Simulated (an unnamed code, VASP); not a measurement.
## TaN: VASP beside the unnamed code

```
CELL_PARAMETERS angstrom
0.00000 2.15579 2.15579
2.15579 0.00000 2.15579
2.15579 2.15579 0.00000
ATOMIC_POSITIONS crystal
Ta 0.49891 0.50109 0.50109
N 0.01403 0.98597 0.98597
```

Change from the starting cell: mode 4 frozen in at -0.061 Å, equal normal strain along x, y and z -0.0083.

Alike in both runs: task single point; functional LDA; k mesh 18 × 18 × 18; occupations gaussian, width 0.15 eV; no spin polarisation.

|  | VASP | unnamed code |
| --- | --- | --- |
| version | VASP 6.6.1 | unnamed code |
| potentials or method | VASP PAW LDA potentials, release 64 (Ta_sv_GW, N), cutoff 600 eV | scalar-relativistic, plane waves, PAW |
| valence electrons in the cell | 18 | 18 |

```tsv
	VASP	unnamed code	unnamed code less VASP
gap on the k mesh at the Fermi level (eV)	none	none	-
pressure (GPa)	12.3	10.7	-1.59
traceless stress, the component that is largest in VASP (GPa)	1.76	1.74	-0.018
rms of the force components (eV/Å)	0.396	0.390	-0.0055
```

LDA's correlation is that of Perdew and Zunger in VASP and of Perdew and Wang (1992) in the unnamed code. Atom by atom the forces differ by 0.005 eV/Å (rms over components). A gap of «none» marks a metal or a gap that the smearing closes.

Spin-orbit coupling is off throughout.

Run times:

|  | VASP | unnamed code |
| --- | --- | --- |
| wall time | not given | 15 s |
| run on | 1 core | 1 thread |
| processor | Intel Xeon Platinum 8559C (Emerald Rapids) | AMD EPYC 7R43 (Zen 3) |
| launch command | `mpirun -np 1 vasp_std > vasp.out` | `dft run input.yaml --threads 1 --pin off --max-ram 2048MiB --backend cpu --events-out ev --progress --plain --runs-dir out` |

Each time is that of a single run on a shared host, so it is rough. A time includes anything else that the run computed. The unnamed code was a development build. These times show the scale of the cost.
